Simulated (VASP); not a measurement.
# CoSi (NiAs type) (P6_3/mmc) in VASP: further runs, part 2 of 2

VASP 6.6.1. Earlier steps stand in the parts before.

## 4. Single point, PBE

This run uses another cell than the first one, of 6.84 Å³/atom.

INCAR reads:

```
PREC = Accurate ; ENCUT = 690
EDIFF = 1E-6 ; ISMEAR = -1
SIGMA = 0.08 ; LREAL = False
LASPH = True ; NELM = 120
ALGO = Normal ; ISIF = 2
LWAVE = False ; LCHARG = True
GGA = PE ; LELF = True
LVHAR = True ; NBANDS = 29
GGA_COMPAT = False
```

KPOINTS reads:

```
regular mesh
0
Gamma
  12 12 7
```

POSCAR reads:

```
CoSi
1.0
    2.2219361987      0.0000000000      0.0000000000
   -1.1109680993      1.9242531936      0.0000000000
    0.0000000000      0.0000000000      6.3952730058
Co Si
2 2
Direct
    0.0000000000      0.0000000000      0.0000000000
    0.0000000000      0.0000000000      0.5000000000
    0.3333333333      0.6666666667      0.2500000000
    0.6666666667      0.3333333333      0.7500000000
```

Potentials or basis: VASP PAW PBE potentials, release 64 (Co_sv, Si).

On the command line:

```
> cat potpaw_PBE.64/Co_sv/POTCAR potpaw_PBE.64/Si/POTCAR > POTCAR
> mpirun -np 1 vasp_std > vasp.out
```

OUTCAR:

```text
PREC = Accurate
   ENCUT = 690
   EDIFF = 1E-6
   ISMEAR = -1
   LREAL = False
   LASPH = True
   NELM = 120
   ISIF = 2
   GGA = PE

 ion  position               nearest neighbor table
   1  0.000  0.000  0.000-   3 2.05   4 2.05   3 2.05   4 2.05   4 2.05   3 2.05
   2  0.000  0.000  0.500-   3 2.05   4 2.05   3 2.05   4 2.05   4 2.05   3 2.05
   3  0.333  0.667  0.250-   1 2.05   2 2.05   1 2.05   2 2.05   1 2.05   2 2.05
   4  0.667  0.333  0.750-   1 2.05   2 2.05   1 2.05   2 2.05   1 2.05   2 2.05

  LATTYP: Found a hexagonal cell.
 ALAT       =     2.2219361987
 C/A-ratio  =     2.8782433130

  Lattice vectors:

 A1 = (   2.2219361987,   0.0000000000,   0.0000000000)
 A2 = (  -1.1109680993,   1.9242531936,   0.0000000000)
 A3 = (   0.0000000000,   0.0000000000,   6.3952730058)

Analysis of symmetry for initial positions (statically):
=====================================================================
 Subroutine PRICEL returns:
 Original cell was already a primitive cell.

 Routine SETGRP: Setting up the symmetry group for a
 hexagonal supercell.

 Subroutine GETGRP returns: Found 24 space group operations
 (whereof 12 operations were pure point group operations)
 out of a pool of 24 trial point group operations.

The static configuration has the point symmetry D_3d.
 The point group associated with its full space group is D_6h.

Analysis of symmetry for dynamics (positions and initial velocities):
=====================================================================
 Subroutine PRICEL returns:
 Original cell was already a primitive cell.

 Routine SETGRP: Setting up the symmetry group for a
 hexagonal supercell.

 Subroutine GETGRP returns: Found 24 space group operations
 (whereof 12 operations were pure point group operations)
 out of a pool of 24 trial point group operations.

The dynamic configuration has the point symmetry D_3d.
 The point group associated with its full space group is D_6h.

 Subroutine INISYM returns: Found 24 space group operations
 (whereof 12 operations are pure point group operations),
 and found     1 'primitive' translations

----------------------------------------------------------------------------------------

                                     Primitive cell

  volume of cell :      27.3434

  direct lattice vectors                    reciprocal lattice vectors
     2.221936199  0.000000000  0.000000000     0.450057927  0.259841065  0.000000000
    -1.110968099  1.924253194  0.000000000     0.000000000  0.519682131  0.000000000
     0.000000000  0.000000000  6.395273006     0.000000000  0.000000000  0.156365490

  length of vectors
     2.221936199  2.221936199  6.395273006     0.519682131  0.519682131  0.156365490

  position of ions in fractional coordinates (direct lattice)
     0.000000000  0.000000000  0.000000000
     0.000000000  0.000000000  0.500000000
     0.333333333  0.666666667  0.250000000
     0.666666667  0.333333333  0.750000000

  ion indices of the primitive-cell ions
   primitive index   ion index
                 1           1
                 2           2
                 3           3
                 4           4

----------------------------------------------------------------------------------------

 KPOINTS: regular mesh

[... 21 lines left out ...]

 Following reciprocal coordinates:
            Coordinates               Weight
  0.000000  0.000000  0.000000      1.000000
  0.083333 -0.000000  0.000000      6.000000
  0.166667  0.000000  0.000000      6.000000
  0.250000 -0.000000  0.000000      6.000000
  0.333333  0.000000  0.000000      6.000000
  0.416667  0.000000  0.000000      6.000000
[... 16 lines left out ...]
  0.250000 -0.000000  0.142857     12.000000
  0.333333  0.000000  0.142857     12.000000
 [... further k-points ...]
   k-points           NKPTS =     76   k-points in BZ     NKDIM =     76   number of bands    NBANDS=     29
   number of dos      NEDOS =    301   number of ions     NIONS =      4
   total plane-waves  NPLWV =  22400
   dimension x,y,z NGX =    20 NGY =   20 NGZ =   56
   dimension x,y,z NGXF=    40 NGYF=   40 NGZF=  112
   ions per type =               2   2
   NGX,Y,Z   is equivalent  to a cutoff of  14.96, 14.96, 14.56 a.u.
   NGXF,Y,Z  is equivalent  to a cutoff of  29.93, 29.93, 29.11 a.u.
 SYSTEM =  unknown system
   PREC   = accura    normal or accurate (medium, high low for compatibility)
   ISTART =      0    job   : 0-new  1-cont  2-samecut
   ICHARG =      2    charge: 1-file 2-atom 10-const
   ISPIN  =      1    spin polarized calculation?
   LNONCOLLINEAR =      F non collinear calculations
   LSORBIT =      F    spin-orbit coupling
   LASPH  =      T    aspherical Exc in radial PAW
   ENCUT  =  690.0 eV  50.71 Ry    7.12 a.u.   4.76  4.76 13.70*2*pi/ulx,y,z
   NELM   =    120;   NELMIN=  2; NELMDL= -5     # of ELM steps
   EDIFF  = 0.1E-05   stopping-criterion for ELM
   LREAL  =      F    real-space projection
   EDIFFG = 0.1E-04   stopping-criterion for IOM
   NSW    =      0    number of steps for IOM
   IBRION =     -1    ionic relax: 0-MD 1-quasi-New 2-CG
   NFREE  =      0    steps in history (QN), initial steepest desc. (CG)
   ISIF   =      2    stress and relaxation
   ISYM   =      2    0-nonsym 1-usesym 2-fastsym
   POTIM  = 0.5000    time-step for ionic-motion
   TEBEG  =    0.0;   TEEND  =   0.0 temperature during run
   PSTRESS=    0.0 pullay stress
   NELECT =      42.0000    total number of electrons
   NUPDOWN=      -1.0000    fix difference up-down
   EMIN   =  10.00;   EMAX   =-10.00  energy-range for DOS
   EFERMI =   0.00;   METHOD = LEGACY
   ISMEAR =    -1;   SIGMA  =   0.08  broadening in eV -4-tet -1-fermi 0-gaus
   EFERMI_NEDOS =   21; number of points for ismear=-14 and -15
   IALGO  =     38    algorithm
   IMIX   =      4    mixing-type and parameters
     AMIX     =   0.40;   BMIX     =  1.00
     AMIX_MAG =   1.60;   BMIX_MAG =  1.00
  volume/ion in A,a.u.               =       6.84        46.13
  Fermi-wavevector in a.u.,A,eV,Ry     =   1.888891  3.569487 48.544367  3.567910
  Thomas-Fermi vector in A             =   2.930606
   LORBIT       =      0    0 simple, 1 ext, 2 COOP (PROOUT), +10 PAW based schemes
   GGA     = PE    functional components
   LHFCALC =     F    Hartree Fock is set to
   AEXX    =    0.0000 exact exchange contribution
   IVDW    =     0    specifies the selected vdW correction
   LEPSILON=     F    determine dielectric tensor
   LRPA    =     F    only Hartree local field effects (RPA)
 non-spin polarized calculation
  energy-cutoff  :      690.00
  volume of cell :       27.34
 maximum number of plane-waves:      1138
 NGX is ok and might be reduce to    20
   NGX =  9   NGY =  9   NGZ = 27

 number of electron      41.9999991 magnetization

 Free energy of the ion-electron system (eV)
  ---------------------------------------------------
  ext. energy  EPLUGINS =         0.00000000
  ---------------------------------------------------
  free energy    TOTEN  =       -16.11255548 eV

  energy without entropy =      -16.05457800  energy(sigma->0) =      -16.08356674

 E-fermi :  22.5808     XC(G=0): -15.7767

 val. band max:       22.5750422858   @ k =   0.4167   0.0833   0.2857
 cond. band min:      22.5945921639   @ k =   0.2500   0.1667   0.0000
 fundamental gap:      0.0195498781
 Fermi energy:        22.5807974925

 k-point     1 :       0.0000    0.0000    0.0000
  band No.  band energies     occupation
      1     -73.5311      2.00000
      2     -73.5294      2.00000
      3     -37.2417      2.00000
      4     -37.2129      2.00000
      5     -36.3257      2.00000
      6     -36.3257      2.00000
[... 757 lines left out ...]
     28      34.3261      0.00000
     29      34.8776      0.00000

 [... further k-points ...]

------------------------ aborting loop because EDIFF is reached ----------------------------------------

  FORCE on cell =-STRESS in cart. coord.  units (eV):
  Direction    XX          YY          ZZ          XY          YZ          ZX
  --------------------------------------------------------------------------------------
  -------------------------------------------------------------------------------------
  Total       50.1400477     50.1400477     50.3845605      0.0000000      0.0000000      0.0000000
  in kB     2937.9367110   2937.9367108   2952.2638450      0.0000001      0.0000000      0.0000000
  external PRESSURE =    2942.7124223 kB  Pullay stress =       0.0000000 kB

 VOLUME and BASIS-vectors are now :
 -----------------------------------------------------------------------------
  energy-cutoff  :      690.00
  volume of cell :       27.34
      direct lattice vectors                 reciprocal lattice vectors
     2.221936199  0.000000000  0.000000000     0.450057927  0.259841065  0.000000000
    -1.110968099  1.924253194  0.000000000     0.000000000  0.519682131  0.000000000
     0.000000000  0.000000000  6.395273006     0.000000000  0.000000000  0.156365490

 POSITION                                       TOTAL-FORCE (eV/Angst)
 -----------------------------------------------------------------------------------
      0.00000      0.00000      0.00000         0.000000     -0.000000     -0.000000
      0.00000      0.00000      3.19764         0.000000     -0.000000     -0.000000
     -0.00000      1.28284      1.59882        -0.000000      0.000000      0.000000
      1.11097      0.64142      4.79645         0.000000     -0.000000      0.000000
 -----------------------------------------------------------------------------------
    total drift:                               -0.000000      0.000000      0.000000

  FREE ENERGIE OF THE ION-ELECTRON SYSTEM (eV)
  ---------------------------------------------------
  free  energy   TOTEN  =       -16.1125554848 eV

  energy  without entropy=      -16.0545779958  energy(sigma->0) =      -16.08356674
```

Run time: 73 s. Hardware: 1 thread of AMD EPYC 7R13 (Zen 3), shared host; peak memory 0.18 GiB.

What came out:

```
Free energy            : -16.1126 eV
Pressure               : 294.3 GPa
Band gap on the k mesh : zero (bands 21 and 22 overlap by 2.70 eV)
```

Stress tensor (GPa, compression positive):
```
293.79   0.00   0.00
  0.00 293.79   0.00
  0.00   0.00 295.23
```

Caveat: the cell stands under pressure; the run has no spin polarisation.

## 5. Overview

| task | potentials or basis | cell | cutoff (eV) | gap on the mesh (eV) | pressure (GPa) |
| --- | --- | --- | --- | --- | --- |
| relaxation of shape and atoms at fixed volume | VASP PAW PBE potentials, release 64 (Co, Si) | relaxed from a = 3.138, b = 3.138, c = 4.663 Å, angles 90.0, 90.0, 120.0°, 4 atoms | 600 | none | 64.0 |
| relaxation of shape and atoms at fixed volume | VASP PAW PBE potentials, release 64 (Co, Si) | relaxed from a = 3.239, b = 3.239, c = 4.814 Å, angles 90.0, 90.0, 120.0°, 4 atoms | 600 | none | 29.8 |
| single point | VASP PAW PBE potentials, release 64 (Co_sv, Si) | a = 2.222, b = 2.222, c = 6.395 Å, angles 90.0, 90.0, 120.0°, 4 atoms | 690 | none | 294.3 |

Alike in all rows: level PBE; no spin polarisation; k mesh 12 × 12 × 7; smearing fermi-dirac 0.08 eV.

Caveats: the run has no spin polarisation; the cell stands under pressure (at least some runs).

Total energies depend on the potentials used, so only differences within one code and one set of settings carry meaning.

The gap in the log of VASP goes by the Fermi energy; the results here count the filled bands.